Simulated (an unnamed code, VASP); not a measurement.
One calculation of PtSe2, two programs

```
Pt Se
1.0
     3.77146    0.00000    0.00000
    -1.88573    3.26618    0.00000
     0.00000    0.00000    4.82331
Pt Se
1 2
Cartesian
  0.0000 0.0000 0.0000
  0.0000 2.1775 1.2804
  1.8857 1.0887 3.5429
```

Alike in both runs: task relaxation of cell and atoms; functional PBE; k mesh 15 × 15 × 10; occupations gaussian, width 0.1 eV; no spin polarisation.

|  | VASP | unnamed code |
| --- | --- | --- |
| version | VASP 6.6.1 | unnamed code |
| potentials or method | VASP PAW PBE potentials, release 64 (Pt, Se), cutoff 600 eV | scalar-relativistic, plane waves, PAW |
| valence electrons in the cell | 22 | 50 |

|  | VASP | unnamed code | unnamed code less VASP |
| --- | --- | --- | --- |
| gap on the k mesh at the Fermi level, each at its own relaxed structure (eV) | 0.69 | 0.85 | +0.159 |
| relaxed volume (Å³/atom) | 25.46 | 26.38 | +0.922 |
| relaxed cell length with the largest relative difference (Å) | 6.262 | 6.492 | +0.2300 |

VASP's potentials hold 22 valence electrons a cell and the unnamed code's 50, so a difference there can come from the potentials and not from the codes.

Neither program's run includes spin-orbit coupling. Noted on VASP's run: the volume moved by over 15 %.

How long it took:

|  | VASP | unnamed code |
| --- | --- | --- |
| wall time | not given | 281 s |
| run on | 1 core | 2 threads |
| processor | Intel Xeon Platinum 8488C (Sapphire Rapids) | Intel Xeon Platinum 8259CL (Skylake/Cascade Lake) |
| launch command | `mpirun -np 1 vasp_std > vasp.out` | `dft run input.yaml --threads 2 --pin off --max-ram 5120MiB --backend cpu --events-out ev --progress --plain --runs-dir out` |

Each time is that of a single run on a shared host, so it is rough. The unnamed code's time covers its whole relaxation, of 19 steps. The unnamed code was a development build. These times show the scale of the cost.
